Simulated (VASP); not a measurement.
A run of VASP 6.6.1 is set up as follows.

INCAR

```
SYSTEM = Si21H8F2
ALGO = Normal
EDIFF = 1E-6
ENCUT = 520
GGA = PE
GGA_COMPAT = .False.
ISIF = 2
ISMEAR = 0
LASPH = .True.
LCHARG = .False.
LREAL = Auto
LWAVE = .False.
NBANDS = 74
NELM = 120
NELMDL = -8
PREC = Accurate
SIGMA = 0.05
```

Contents of KPOINTS:

```
k-points
0
Gamma
  2 2 1
  0 0 0
```

File POSCAR:

```
Si21H8F2
1.0
    7.6791800000      0.0000000000      0.0000000000
    0.0000000000      7.6791800000      0.0000000000
    0.0000000000      0.0000000000     18.2555000000
H Si F
8 21 2
Direct
    0.4093920184      0.0000000000      0.0547780121
    0.0906079816      0.0000000000      0.0547780121
    0.9093920184      0.0000000000      0.0547780121
    0.5906079816      0.0000000000      0.0547780121
    0.4093920184      0.5000000000      0.0547780121
    0.0906079816      0.5000000000      0.0547780121
    0.9093920184      0.5000000000      0.0547780121
    0.5906079816      0.5000000000      0.0547780121
    0.2500000000      0.0000000000      0.1021883816
    0.7500000000      0.0000000000      0.1021883816
    0.2500000000      0.5000000000      0.1021883816
    0.7500000000      0.5000000000      0.1021883816
    0.2414958368      0.2517830029      0.1719215031
    0.7427824325      0.2465028818      0.1760816192
    0.2554853513      0.7505240143      0.1789457424
    0.7584424379      0.7503393592      0.1784575060
   -0.0040667102      0.2601518652      0.2471442031
    0.4840252475      0.2351663850      0.2470083536
    0.0084943965      0.7456146359      0.2563853633
    0.5092869291      0.7535959569      0.2536674427
    0.0310255783      0.0077124120      0.3229540139
    0.5317390659     -0.0635115989      0.3590568870
    0.0075440346      0.4921917444      0.3340062447
    0.5009558312      0.4881739977      0.3148599052
    0.3046658628      0.1286723322      0.3509464545
    0.7661678721      0.1302425519      0.3521581441
    0.2731442680      0.4178256012      0.3951727425
    0.7395512281      0.4144152110      0.3911031744
    0.5094283504      0.4521413745      0.4911910931
    0.5577625476      0.8084032410      0.4303606584
    0.5052815535      0.2641907079      0.5339182164
```

Potentials or basis: VASP PAW PBE potentials, release 64 (H, Si, F).

The run is started by

```bash
$ cat potpaw_PBE.64/H/POTCAR potpaw_PBE.64/Si/POTCAR potpaw_PBE.64/F/POTCAR > POTCAR
$ mpirun -np 1 vasp_std > vasp.out
```

**Question.** What does it give for the band gap on the k mesh?

**Answer.** 0.37 eV (least direct gap 0.59 eV).

**Question.** Predict the largest force.

**Answer.** 0.657 eV/Å.

Forces in eV/Å, atoms in the order of the input:
```
H   -0.625 -0.031  0.024
H    0.638 -0.147 -0.054
H   -0.623  0.022 -0.031
H    0.613 -0.100  0.048
H   -0.625  0.046 -0.046
H    0.608  0.200 -0.045
H   -0.560 -0.083  0.039
H    0.612  0.135 -0.016
Si  -0.201 -0.182 -0.042
Si   0.279 -0.192  0.072
Si   0.119  0.354 -0.207
Si  -0.240 -0.024  0.277
Si   0.002 -0.002  0.000
Si  -0.002  0.002  0.003
Si   0.002  0.003 -0.002
Si  -0.002 -0.002  0.000
Si   0.001 -0.003  0.001
Si  -0.002  0.008 -0.004
Si   0.000  0.003  0.002
Si   0.000 -0.003  0.003
Si  -0.002  0.003 -0.006
Si  -0.027  0.123 -0.155
Si  -0.004  0.000 -0.004
Si   0.003 -0.001 -0.003
Si   0.004 -0.005  0.002
Si   0.000 -0.004  0.003
Si  -0.001 -0.003 -0.007
Si   0.008  0.001 -0.007
Si   0.011  0.181 -0.094
F    0.022 -0.120  0.152
F   -0.008 -0.180  0.098
```

Caveat: there is no dipole correction, which matters where the two faces differ.

The PBE single point behind this (31 atoms in its input) needed 15 min on one MPI rank of virtual AMD Turin. The host was shared, so the time is rough.
